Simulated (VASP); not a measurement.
Here is a VASP 6.6.1 calculation.

File INCAR:

```
PREC = Accurate ; ENCUT = 600
EDIFF = 1E-6 ; ISMEAR = 0
SIGMA = 0.01 ; LREAL = False
LASPH = True ; NELM = 120
ALGO = Normal ; ISIF = 2
LWAVE = False ; LCHARG = False
NBANDS = 16 ; GGA_COMPAT = False
```

KPOINTS

```
regular mesh
0
Gamma
  6 6 4
```

Contents of POSCAR:

```
AlN
1.0
    3.2923467877      0.0000000000      0.0000000000
   -1.6461733939      2.8512559562      0.0000000000
    0.0000000000      0.0000000000      4.1369586102
Al N
2 2
Direct
    0.3333333333      0.6666666667      0.2500000000
    0.6666666667      0.3333333333      0.7500000000
    0.6666666667      0.3333333333      0.2500000000
    0.3333333333      0.6666666667      0.7500000000
```

Potentials or basis: VASP PAW LDA potentials, release 64 (Al, N).

Run with:

```console
$ cat potpaw_LDA.64/Al/POTCAR potpaw_LDA.64/N/POTCAR > POTCAR
$ mpirun -np 1 vasp_std > vasp.out
```

Question: Estimate the pressure.

Answer: -3.5 GPa.

Question: What does it give for the band gap on the k mesh?

Answer: 3.48 eV, direct.

Stress tensor (GPa, compression positive):
```
-3.43  0.00  0.00
 0.00 -3.43  0.00
 0.00  0.00 -3.75
```

A k mesh can miss the band edges. LDA gaps usually lie below the measured ones, often by a third to a half.

Cost: the LDA single point behind this (4 atoms in its input) took 9.8 s (wall time) on one MPI rank of AMD EPYC 9R14 (Zen 4). The host was shared with other jobs.
